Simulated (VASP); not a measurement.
Input of a VASP 6.6.1 run:

INCAR

```
  ALGO = Normal
  EDIFF = 1E-6
  ENCUT = 520
  GGA = PE
  ISIF = 2
  ISMEAR = 0
  LASPH = True
  LCHARG = False
  LREAL = False
  LWAVE = False
  NBANDS = 16
  NELM = 60
  PREC = Accurate
  SIGMA = 0.1
```

The input KPOINTS:

```
k-points
0
Gamma
  12 12 14
```

File POSCAR:

```
Te2O
1.0
    4.9362683373      0.0000000000      0.0000000000
   -2.4681341687      4.2749337800      0.0000000000
    0.0000000000      0.0000000000      3.1148487053
Te O
2 1
Direct
    0.3333333333      0.6666666667      0.5000000000
    0.6666666667      0.3333333333      0.5000000000
    0.0000000000      0.0000000000      0.0000000000
```

Potentials or basis: VASP PAW PBE potentials, release 64 (Te, O).

The run is started by

```sh
$ cat potpaw_PBE.64/Te/POTCAR potpaw_PBE.64/O/POTCAR > POTCAR
$ mpirun -np 1 vasp_std > vasp.out
```

**Question.** Predict the band gap on the k mesh.

**Answer.** Zero (bands 9 and 10 overlap by 2.83 eV).

**Question.** What does it give for the pressure?

**Answer.** -0.1 GPa.

Caveat: spin-orbit coupling is left out, which moves the levels of the heavy elements.

The PBE single point behind this (3 atoms in its input) took 79 s (wall time) on one MPI rank of Intel Xeon 8481C. The host was shared, so the time is rough.
